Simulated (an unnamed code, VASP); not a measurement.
# One calculation of GaP, two programs

INCAR

```
SYSTEM = GaP
ALGO = Normal ; EDIFF = 1E-7
EDIFFG = -0.002 ; ENCUT = 450
GGA = PS ; GGA_COMPAT = .FALSE.
IBRION = 2 ; ISIF = 2
ISMEAR = 0 ; LASPH = .TRUE.
LCHARG = .FALSE. ; LREAL = .FALSE.
LWAVE = .FALSE. ; NELM = 120
NELMIN = 4 ; NSW = 60
PREC = Accurate ; SIGMA = 0.02
```

The input KPOINTS:

```
k-points
0
G
  8 8 8
  0 0 0
```

The input POSCAR:

```
GaP
1.0
   -0.0144187471      2.7066615199      2.7310594790
    2.7066615199     -0.0144187471      2.7310594790
    2.6922427728      2.6922427728      0.0000000000
Ga P
1 1
Direct
   -0.0007734212     -0.0007734212      0.0007734212
    0.2507734212      0.2507734212      0.2492265788
```

Input for the unnamed code:

```yaml
crystal:
  lattice:
    - [-0.0144187471, 2.7066615199, 2.731059479]
    - [2.7066615199, -0.0144187471, 2.731059479]
    - [2.6922427728, 2.6922427728, 0.0]
  atoms:
    - { symbol: Ga, position: [-0.0007734212, -0.0007734212, 0.0007734212] }
    - { symbol: P, position: [0.2507734212, 0.2507734212, 0.2492265788] }
basis:
  ecutwfc: 420
kpoints:
  mp_grid: { grid: [8, 8, 8] }
hamiltonian:
  xc: pbesol
  pseudopotentials: { kind: paw, paw: { folder: soft_1 } }
scf:
  occupations: { method: gaussian, width: 0.02 }
output:
  forces: true
  stress: true
  eigenvalues: true
relax:
  adjacent_minimum: "off"
  f_tol: 0.002
  max_steps: 40
```

Change from the starting cell: strained cell.

Alike in both runs: task relaxation of the atoms; functional PBEsol; k mesh 8 × 8 × 8; occupations gaussian, width 0.02 eV; no spin polarisation.

```csv
,VASP,unnamed code
version,VASP 6.6.1,unnamed code
potentials or method,"VASP PAW PBE potentials, release 64 (Ga_d, P), cutoff 450 eV","scalar-relativistic, plane waves, PAW"
valence electrons in the cell,18,18
```

|  | VASP | unnamed code | unnamed code less VASP |
| --- | --- | --- | --- |
| gap on the k mesh at the Fermi level, each at its own relaxed structure (eV) | 1.41 | 1.41 | -0.003 |

VASP's potentials were made for PBE, not for PBEsol, and the unnamed code warns of the same on its side. The unnamed code's warnings: stress scf threshold loose.

Cost of the runs:

- unnamed code: 3 s of wall time on 4 threads of an Arm Neoverse V1, started by `dft run input.yaml --threads 4 --pin off --max-ram 10240MiB --backend cpu --events-out ev --progress --plain --runs-dir out`.

Each time is that of a single run on a shared host, so it is rough. The unnamed code's time covers its whole relaxation, of 2 steps. The unnamed code was a development build. These times show the scale of the cost.
